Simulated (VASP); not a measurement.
Input of a VASP 6.6.1 run:

The input INCAR:

```
SYSTEM = BP
PREC = Accurate ; ENCUT = 420
EDIFF = 1E-6 ; ISMEAR = 0
SIGMA = 0.02 ; LREAL = .False.
LASPH = .True. ; NELM = 120
ALGO = Normal ; ISIF = 2
LWAVE = .False. ; LCHARG = .False.
LDIPOL = .True. ; IDIPOL = 3
DIPOL = 0.5 0.5 0.500 ; GGA = PE
NBANDS = 11 ; GGA_COMPAT = .False.
NELMDL = -8
```

The input KPOINTS:

```
Automatic mesh
0
Gamma
  12 12 1
  0 0 0
```

POSCAR

```
BP
1.0
    3.1590000000      0.0000000000      0.0000000000
   -1.5795000000      2.7357742506      0.0000000000
    0.0000000000      0.0000000000     28.0000000000
B P
1 1
Direct
    0.3333333333      0.6666666667      0.5127500000
    0.6666666667      0.3333333333      0.4872500000
```

Potentials or basis: VASP PAW PBE potentials, release 64 (B, P).

The run is started by

```console
$ cat potpaw_PBE.64/B/POTCAR potpaw_PBE.64/P/POTCAR > POTCAR
$ mpirun -np 1 vasp_std > vasp.out
```

Problem. What does it give for the band gap on the k mesh?

Solution. 0.61 eV (least direct gap 1.38 eV).

Problem. What does it give for the largest force?

Solution. 3.501 eV/Å.

Forces in eV/Å, atoms in the order of the input:
```
B    0.000  0.000 -3.501
P    0.000  0.000  3.501
```

Caveat: semilocal functionals underestimate gaps, and a narrow one can read as zero.

The PBE single point behind this (2 atoms in its input) took 32 s on one MPI rank of Intel Xeon 6975P-C (Granite Rapids). The host was shared, so the time is rough.
